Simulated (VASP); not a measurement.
LiCaF3: single point with PBE

LiCaF3:

```
CELL_PARAMETERS angstrom
3.76053 0.00000 0.00000
0.00000 3.76053 0.00000
0.00000 0.00000 3.76053
ATOMIC_POSITIONS crystal
Ca 0.00000 0.00000 0.00000
Li 0.50000 0.50000 0.50000
F 0.50000 0.50000 0.00000
F 0.00000 0.50000 0.50000
F 0.50000 0.00000 0.50000
```

- Program: VASP 6.6.1
- Task: single point
- Functional: PBE
- Potentials or basis: VASP PAW PBE potentials, release 64 (Ca_sv, Li_sv, F)
- Cutoff: 750 eV
- k mesh: 6 × 6 × 6
- Occupations: gaussian, width 0.02 eV
- Spin: no spin polarisation
- Dipole correction: no
- Further INCAR settings: ALGO = Normal; EDIFF = 1e-06; NBANDS = 25

```yaml
Pressure: -0.2 GPa
Band_gap_on_the_k_mesh: 6.49 eV (least direct gap 6.60 eV)
```

Levels at points of the mesh, in eV from the valence-band top:
```
           k point  band 13  band 14  band 15  band 16  band 17  band 18  band 19  band 20  band 21  band 22
(0.00, 0.00, 0.00)    -0.82    -0.82    -0.11    -0.11    -0.11     6.49     6.49     6.86     8.08     8.08
(0.50, 0.00, 0.00)    -1.18    -1.18    -1.18    -0.42    -0.42     7.55     7.65     8.22     8.82     8.82
(0.50, 0.50, 0.00)    -1.44    -1.39    -1.39    -0.14    -0.06     7.90     8.06     8.79     8.79     9.08
(0.50, 0.50, 0.50)    -0.13    -0.13     0.00     0.00     0.00     7.47     7.47     7.47     8.86     8.86
```

Run time: 41 s on 1 thread of Intel Xeon 8481C, with other jobs on the host, peak memory 0.23 GiB.

A k mesh can miss the band edges.
